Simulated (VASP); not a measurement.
# SnGeTe2: single point with PBE

Crystal: SnGeTe2.

```
CELL_PARAMETERS angstrom
4.78050 0.00000 0.00000
0.00000 4.07476 0.00000
0.00000 0.00000 11.96038
ATOMIC_POSITIONS crystal
Sn 0.38722 0.75000 0.63234
Sn 0.61278 0.25000 0.36766
Ge 0.11278 0.75000 0.13234
Ge 0.88722 0.25000 0.86766
Te 0.50222 0.75000 0.85538
Te 0.99778 0.75000 0.35538
Te 0.49778 0.25000 0.14462
Te 0.00222 0.25000 0.64462
```

```json
{
 "Program": "VASP 6.6.1",
 "Task": "single point",
 "Functional": "PBE",
 "Potentials or basis": "VASP PAW PBE potentials, release 64 (Sn_d, Ge_d, Te)",
 "Cutoff": "500 eV",
 "k mesh": "4 × 4 × 2",
 "Occupations": "gaussian, width 0.1 eV",
 "Spin": "no spin polarisation"
}
```

```
Pressure               : 7.5 GPa
Largest force          : 2.243 eV/Å
Band gap on the k mesh : 0.40 eV
```

Forces in eV/Å, atoms in the order of the input:
```
Sn   1.507  0.000 -1.661
Sn  -1.507  0.000  1.661
Ge  -0.211  0.000 -0.327
Ge   0.211  0.000  0.327
Te  -0.030  0.000  1.545
Te   1.631  0.000  0.110
Te   0.030  0.000 -1.545
Te  -1.631  0.000 -0.110
```

Stress tensor (GPa, compression positive):
```
6.18 0.00 0.57
0.00 8.76 0.00
0.57 0.00 7.48
```

Levels at points of the mesh, in eV from the valence-band top:
```csv
k point,band 38,band 39,band 40,band 41,band 42,band 43
"(0.00, 0.00, 0.00)",-1.29,-0.95,0.00,0.40,1.93,1.95
"(0.50, 0.00, 0.00)",-0.67,-0.52,-0.26,1.16,1.25,1.62
"(0.00, 0.50, 0.00)",-1.67,-1.08,-1.08,0.89,0.89,0.97
"(0.50, 0.50, 0.00)",-2.12,-1.54,-1.54,2.36,2.36,3.06
"(0.00, 0.00, 0.50)",-1.61,-0.42,-0.38,1.69,1.71,1.87
"(0.50, 0.00, 0.50)",-0.73,-0.47,-0.15,1.11,1.32,1.59
"(0.00, 0.50, 0.50)",-1.84,-1.27,-1.27,1.03,1.03,1.27
"(0.50, 0.50, 0.50)",-1.73,-1.39,-1.39,1.95,1.95,2.35
```

Run time: 5 min on 1 thread of Intel Xeon 8259CL (shared host), peak memory 0.41 GiB.

Caveat: the cell stands under pressure; spin-orbit coupling is left out, which moves the levels of the heavy elements; forces of over 1 eV/Å act on the atoms, so gaps and moduli don't describe the material at rest. A k mesh can miss the band edges.
